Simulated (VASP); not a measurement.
A run of VASP 6.6.1:

The input INCAR:

```
PREC = Accurate ; ENCUT = 520
EDIFF = 1E-6 ; ISMEAR = 0
SIGMA = 0.01 ; LREAL = F
LASPH = T ; NELM = 100
ALGO = Normal ; ISIF = 2
LWAVE = F ; LCHARG = F
GGA = PS ; NBANDS = 37
```

Contents of KPOINTS:

```
Automatic mesh
0
Gamma
  4 6 6
```

Contents of POSCAR:

```
PbF2
1.0
    6.0639515733      0.0000000000      0.0000000000
    0.0000000000      3.0219317052      3.0312278660
    0.0000000000     -3.0219317052      3.0312278660
Pb F
2 4
Direct
    0.5000000000      0.9774790000      0.9774790000
    0.0000000000      0.4774790000      0.4774790000
    0.7647730000      0.9736080000      0.4586660000
    0.2352270000      0.4586660000      0.9736080000
    0.7352270000      0.4736080000      0.9586660000
    0.2647730000      0.9586660000      0.4736080000
```

Potentials or basis: VASP PAW PBE potentials, release 64 (Pb_d, F).

Command:

```console
$ cat potpaw_PBE.64/Pb_d/POTCAR potpaw_PBE.64/F/POTCAR > POTCAR
$ mpirun -np 1 vasp_std > vasp.out
```

Hardware: 1 thread of Intel(R) Xeon(R) Platinum 8488C (Sapphire Rapids) (shared host).

Problem. How long does it take, and how much memory?

Solution. Wall time 79 s on 1 thread of Intel(R) Xeon(R) Platinum 8488C (Sapphire Rapids) (shared host), peak memory 0.28 GiB. Counts: scf iterations 14, k points 39.
